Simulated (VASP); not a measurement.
# Ru (P6_3/mmc) in VASP: notebook

The runs below take Ru through single point, with LDA.

Program: VASP 6.6.1. These are calculated values, not measurements. Logs are shortened: lines on timing, memory, paths and dates and some standing lists are left out, and cuts for length are marked.

### Step 1. The cell of the first run

Symmetry: P6_3/mmc, No. 194, hexagonal system. The conventional cell has a = 2.678 Å, b = 2.678 Å, c = 4.218 Å, α = 90.00°, β = 90.00°, γ = 120.00°. Ru (site symmetry -6m2) has 12 Ru at 2.61 to 2.68 Å within 3.4 Å.

### Step 2. Single point, LDA

The input, INCAR:

```
  PREC = Accurate
  ENCUT = 500
  EDIFF = 1E-6
  ISMEAR = -1
  SIGMA = 0.1
  LREAL = F
  LASPH = T
  NELM = 120
  ALGO = Normal
  ISIF = 2
  LWAVE = F
  LCHARG = F
  GGA = CA
  NBANDS = 21
  GGA_COMPAT = F
```

The input, KPOINTS:

```
regular mesh
0
Gamma
  22 22 12
```

The input, POSCAR:

```
Ru
1.0
    2.6775346358      0.0000000000      0.0000000000
   -1.3387673179      2.3188130141      0.0000000000
    0.0000000000      0.0000000000      4.2181251197
Ru
2
Direct
    0.3333333333      0.6666666667      0.2500000000
    0.6666666667      0.3333333333      0.7500000000
```

Potentials or basis: VASP PAW LDA potentials, release 64 (Ru_pv).

The run is started by

```sh
cat potpaw_LDA.64/Ru_pv/POTCAR > POTCAR
mpirun -np 1 vasp_std > vasp.out
```

OUTCAR:

```text
PREC = Accurate
   ENCUT = 500
   EDIFF = 1E-6
   ISMEAR = -1
   LREAL = F
   LASPH = T
   NELM = 120
   ISIF = 2
   GGA = CA

 ion  position               nearest neighbor table
   1  0.333  0.667  0.250-   2 2.61   2 2.61   2 2.61   2 2.61   2 2.61   2 2.61
   2  0.667  0.333  0.750-   1 2.61   1 2.61   1 2.61   1 2.61   1 2.61   1 2.61

  LATTYP: Found a hexagonal cell.
 ALAT       =     2.6775346358
 C/A-ratio  =     1.5753764912

  Lattice vectors:

 A1 = (   2.6775346358,   0.0000000000,   0.0000000000)
 A2 = (  -1.3387673179,   2.3188130141,   0.0000000000)
 A3 = (   0.0000000000,   0.0000000000,   4.2181251197)

Analysis of symmetry for initial positions (statically):
=====================================================================
 Subroutine PRICEL returns:
 Original cell was already a primitive cell.

 Routine SETGRP: Setting up the symmetry group for a
 hexagonal supercell.

 Subroutine GETGRP returns: Found 24 space group operations
 (whereof 12 operations were pure point group operations)
 out of a pool of 24 trial point group operations.

The static configuration has the point symmetry D_3d.
 The point group associated with its full space group is D_6h.

Analysis of symmetry for dynamics (positions and initial velocities):
=====================================================================
 Subroutine PRICEL returns:
 Original cell was already a primitive cell.

 Routine SETGRP: Setting up the symmetry group for a
 hexagonal supercell.

 Subroutine GETGRP returns: Found 24 space group operations
 (whereof 12 operations were pure point group operations)
 out of a pool of 24 trial point group operations.

The dynamic configuration has the point symmetry D_3d.
 The point group associated with its full space group is D_6h.

 Subroutine INISYM returns: Found 24 space group operations
 (whereof 12 operations are pure point group operations),
 and found     1 'primitive' translations

----------------------------------------------------------------------------------------

                                     Primitive cell

  volume of cell :      26.1891

  direct lattice vectors                    reciprocal lattice vectors
     2.677534636  0.000000000  0.000000000     0.373477895  0.215627563  0.000000000
    -1.338767318  2.318813014  0.000000000     0.000000000  0.431255127  0.000000000
     0.000000000  0.000000000  4.218125120     0.000000000  0.000000000  0.237072152

  length of vectors
     2.677534636  2.677534636  4.218125120     0.431255127  0.431255127  0.237072152

  position of ions in fractional coordinates (direct lattice)
     0.333333333  0.666666667  0.250000000
     0.666666667  0.333333333  0.750000000

  ion indices of the primitive-cell ions
   primitive index   ion index
                 1           1
                 2           2

----------------------------------------------------------------------------------------

 KPOINTS: regular mesh

Automatic generation of k-mesh.
 Grid dimensions read from file:
 generate k-points for:   22   22   12

 Generating k-lattice:

  Cartesian coordinates                     Fractional coordinates (reciprocal lattice)
     0.016976268  0.009801253  0.000000000     0.045454545  0.000000000  0.000000000
     0.000000000  0.019602506  0.000000000     0.000000000  0.045454545  0.000000000
     0.000000000  0.000000000  0.019756013     0.000000000  0.000000000  0.083333333

  Length of vectors
     0.019602506  0.019602506  0.019756013

  Shift w.r.t. Gamma in fractional coordinates (k-lattice)
     0.000000000  0.000000000  0.000000000

 Subroutine IBZKPT returns following result:
 ===========================================

 Found    364 irreducible k-points:

 Following reciprocal coordinates:
            Coordinates               Weight
  0.000000  0.000000  0.000000      1.000000
  0.045455  0.000000  0.000000      6.000000
  0.090909  0.000000  0.000000      6.000000
  0.136364 -0.000000  0.000000      6.000000
  0.181818  0.000000  0.000000      6.000000
  0.227273  0.000000  0.000000      6.000000
[... 16 lines left out ...]
  0.090909  0.090909  0.000000      6.000000
  0.136364  0.090909  0.000000     12.000000
 [... further k-points ...]
   k-points           NKPTS =    364   k-points in BZ     NKDIM =    364   number of bands    NBANDS=     21
   number of dos      NEDOS =    301   number of ions     NIONS =      2
   total plane-waves  NPLWV =  12800
   dimension x,y,z NGX =    20 NGY =   20 NGZ =   32
   dimension x,y,z NGXF=    40 NGYF=   40 NGZF=   64
   ions per type =               2
   NGX,Y,Z   is equivalent  to a cutoff of  12.42, 12.42, 12.61 a.u.
   NGXF,Y,Z  is equivalent  to a cutoff of  24.84, 24.84, 25.22 a.u.
 SYSTEM =  unknown system
   PREC   = accura    normal or accurate (medium, high low for compatibility)
   ISTART =      0    job   : 0-new  1-cont  2-samecut
   ICHARG =      2    charge: 1-file 2-atom 10-const
   ISPIN  =      1    spin polarized calculation?
   LNONCOLLINEAR =      F non collinear calculations
   LSORBIT =      F    spin-orbit coupling
   LASPH  =      T    aspherical Exc in radial PAW
   ENCUT  =  500.0 eV  36.75 Ry    6.06 a.u.   4.88  4.88  7.69*2*pi/ulx,y,z
   NELM   =    120;   NELMIN=  2; NELMDL= -5     # of ELM steps
   EDIFF  = 0.1E-05   stopping-criterion for ELM
   LREAL  =      F    real-space projection
   EDIFFG = 0.1E-04   stopping-criterion for IOM
   NSW    =      0    number of steps for IOM
   IBRION =     -1    ionic relax: 0-MD 1-quasi-New 2-CG
   NFREE  =      0    steps in history (QN), initial steepest desc. (CG)
   ISIF   =      2    stress and relaxation
   ISYM   =      2    0-nonsym 1-usesym 2-fastsym
   POTIM  = 0.5000    time-step for ionic-motion
   TEBEG  =    0.0;   TEEND  =   0.0 temperature during run
   PSTRESS=    0.0 pullay stress
   NELECT =      28.0000    total number of electrons
   NUPDOWN=      -1.0000    fix difference up-down
   EMIN   =  10.00;   EMAX   =-10.00  energy-range for DOS
   EFERMI =   0.00;   METHOD = LEGACY
   ISMEAR =    -1;   SIGMA  =   0.10  broadening in eV -4-tet -1-fermi 0-gaus
   EFERMI_NEDOS =   21; number of points for ismear=-14 and -15
   IALGO  =     38    algorithm
   IMIX   =      4    mixing-type and parameters
     AMIX     =   0.40;   BMIX     =  1.00
     AMIX_MAG =   1.60;   BMIX_MAG =  1.00
  volume/ion in A,a.u.               =      13.09        88.37
  Fermi-wavevector in a.u.,A,eV,Ry     =   1.673995  3.163391 38.127038  2.802258
  Thomas-Fermi vector in A             =   2.758868
   LORBIT       =      0    0 simple, 1 ext, 2 COOP (PROOUT), +10 PAW based schemes
   GGA     = CA    functional components
   LHFCALC =     F    Hartree Fock is set to
   AEXX    =    0.0000 exact exchange contribution
   IVDW    =     0    specifies the selected vdW correction
   LEPSILON=     F    determine dielectric tensor
   LRPA    =     F    only Hartree local field effects (RPA)
 non-spin polarized calculation
  energy-cutoff  :      500.00
  volume of cell :       26.19
 maximum number of plane-waves:       693
 NGX is ok and might be reduce to    20

 number of electron      27.9999992 magnetization

 Free energy of the ion-electron system (eV)
  ---------------------------------------------------
  ext. energy  EPLUGINS =         0.00000000
  ---------------------------------------------------
  free energy    TOTEN  =       -21.41712466 eV

  energy without entropy =      -21.36857609  energy(sigma->0) =      -21.39285037

 E-fermi :  13.3842     XC(G=0): -14.6038

 val. band max:       13.3814259676   @ k =   0.1818   0.1364   0.1667
 cond. band min:      13.3872884442   @ k =   0.2727  -0.0000   0.3333
 fundamental gap:      0.0058624765
 Fermi energy:        13.3841952948

 k-point     1 :       0.0000    0.0000    0.0000
  band No.  band energies     occupation
      1     -30.2444      2.00000
      2     -29.1734      2.00000
      3     -29.1734      2.00000
      4     -28.9755      2.00000
      5     -28.9755      2.00000
      6     -28.9234      2.00000
[... 13 lines left out ...]
     20      23.3112      0.00000
     21      24.1700      0.00000

 k-point     2 :       0.0455    0.0000    0.0000
  band No.  band energies     occupation
      1     -30.2363      2.00000
      2     -29.1906      2.00000
      3     -29.1792      2.00000
      4     -28.9936      2.00000
      5     -28.9778      2.00000
      6     -28.9272      2.00000
[... 13 lines left out ...]
     20      23.3112      0.00000
     21      24.1587      0.00000

 k-point     3 :       0.0909    0.0000    0.0000
  band No.  band energies     occupation
      1     -30.2123      2.00000
      2     -29.2409      2.00000
      3     -29.1962      2.00000
      4     -29.0459      2.00000
      5     -28.9845      2.00000
      6     -28.9386      2.00000
[... 13 lines left out ...]
     20      23.3112      0.00000
     21      24.1216      0.00000

 k-point     4 :       0.1364   -0.0000    0.0000
  band No.  band energies     occupation
      1     -30.1734      2.00000
      2     -29.3201      2.00000
      3     -29.2224      2.00000
      4     -29.1273      2.00000
      5     -28.9955      2.00000
      6     -28.9578      2.00000
[... 13 lines left out ...]
     20      23.3112      0.00000
     21      24.0531      0.00000

 k-point     5 :       0.1818    0.0000    0.0000
  band No.  band energies     occupation
      1     -30.1211      2.00000
      2     -29.4220      2.00000
      3     -29.2553      2.00000
      4     -29.2299      2.00000
      5     -29.0104      2.00000
      6     -28.9846      2.00000
[... 13 lines left out ...]
     20      23.3112      0.00000
     21      23.9541      0.00000
[... 382 lines left out ...]
     20      23.3106      0.00000
     21      24.5292      0.00000

 k-point    22 :       0.4545    0.0455    0.0000
  band No.  band energies     occupation
      1     -30.0118      2.00000
      2     -29.7888      2.00000
      3     -29.6913      2.00000
      4     -29.4449      2.00000
      5     -29.2626      2.00000
      6     -29.1184      2.00000
[... 13 lines left out ...]
     20      23.3101      0.00000
     21      24.7411      0.00000

 k-point    23 :       0.0909    0.0909    0.0000
  band No.  band energies     occupation
      1     -30.1506      2.00000
      2     -29.3502      2.00000
      3     -29.2719      2.00000
      4     -29.1429      2.00000
      5     -29.0125      2.00000
      6     -28.9693      2.00000
[... 13 lines left out ...]
     20      23.3112      0.00000
     21      24.0147      0.00000

 k-point    24 :       0.1364    0.0909    0.0000
  band No.  band energies     occupation
      1     -30.0993      2.00000
      2     -29.4367      2.00000
      3     -29.3466      2.00000
      4     -29.2004      2.00000
      5     -29.0350      2.00000
      6     -28.9962      2.00000
[... 13 lines left out ...]
     20      23.3111      0.00000
     21      23.9268      0.00000

 [... further k-points ...]

------------------------ aborting loop because EDIFF is reached ----------------------------------------

  FORCE on cell =-STRESS in cart. coord.  units (eV):
  Direction    XX          YY          ZZ          XY          YZ          ZX
  --------------------------------------------------------------------------------------
  -------------------------------------------------------------------------------------
  Total        0.1041181      0.1041181      0.2762961      0.0000000      0.0000000      0.0000000
  in kB        6.3696617      6.3696617     16.9030475      0.0000000      0.0000000      0.0000000
  external PRESSURE =       9.8807903 kB  Pullay stress =       0.0000000 kB

 VOLUME and BASIS-vectors are now :
 -----------------------------------------------------------------------------
  energy-cutoff  :      500.00
  volume of cell :       26.19
      direct lattice vectors                 reciprocal lattice vectors
     2.677534636  0.000000000  0.000000000     0.373477895  0.215627563  0.000000000
    -1.338767318  2.318813014  0.000000000     0.000000000  0.431255127  0.000000000
     0.000000000  0.000000000  4.218125120     0.000000000  0.000000000  0.237072152

 POSITION                                       TOTAL-FORCE (eV/Angst)
 -----------------------------------------------------------------------------------
     -0.00000      1.54588      1.05453         0.000000     -0.000000      0.000000
      1.33877      0.77294      3.16359        -0.000000      0.000000      0.000000
 -----------------------------------------------------------------------------------
    total drift:                               -0.000000      0.000000     -0.000000

  FREE ENERGIE OF THE ION-ELECTRON SYSTEM (eV)
  ---------------------------------------------------
  free  energy   TOTEN  =       -21.4171246560 eV

  energy  without entropy=      -21.3685760915  energy(sigma->0) =      -21.39285037
```

Run time: 1.7 min. Hardware: 1 thread of Oxide Virtual Turin-like, shared host; peak memory 0.21 GiB.

What came out:

| Item | Value |
| --- | --- |
| Free energy | -21.4171 eV |
| Pressure | 1.0 GPa |
| Band gap on the k mesh | zero (bands 14 and 15 overlap by 3.40 eV) |

Levels at points of the mesh, in eV from the Fermi level:
```tsv
k point	band 12	band 13	band 14	band 15	band 16	band 17
(0.00, 0.00, 0.00)	-2.04	-2.04	-1.52	-1.52	1.25	1.25
(0.50, 0.00, 0.00)	-1.88	-1.59	1.49	1.95	2.07	4.26
(0.00, 0.00, 0.50)	-2.96	-2.83	-2.83	0.58	0.58	0.58
(0.50, 0.00, 0.50)	-1.15	0.46	0.46	1.77	1.77	3.53
```

### Step 3. Single point, LDA, non-collinear spin, zero start, spin-orbit coupling

The input, INCAR:

```
PREC = Accurate
ENCUT = 500
EDIFF = 1E-6
ISMEAR = -1
SIGMA = 0.1
LREAL = False
LASPH = True
NELM = 200
ALGO = Normal
ISIF = 2
LWAVE = False
LCHARG = False
MAGMOM = 0 0 0 0 0 0
LORBIT = 11
LSORBIT = True
GGA_COMPAT = False
LORBMOM = True
LMAXMIX = 4
NBANDS = 40
```

The input, KPOINTS:

```
regular mesh
0
Gamma
  13 13 8
```

POSCAR is that of step 2.

Potentials or basis: VASP PAW LDA potentials, release 64 (Ru_pv).

The run is started by

```sh
cat potpaw_LDA.64/Ru_pv/POTCAR > POTCAR
mpirun -np 1 vasp_ncl > vasp.out
```

It took 2.8 min on 1 thread of Oxide Virtual Turin-like, shared host; peak memory 0.23 GiB.

The run converged. Its results:

```yaml
Free_energy: -21.6865 eV
Pressure: 1.2 GPa
Net_moment: 0.00 μB per cell
Valence_electrons_inside_the_program's_atomic_spheres: Ru 12.76
```

Stress tensor (GPa, compression positive):
```
1.18 0.00 0.00
0.00 1.18 0.00
0.00 0.00 1.32
```

Moments on the atoms (μB; x, y, z):
```
Ru  0.00 0.00 0.00
Ru  0.00 0.00 0.00
```
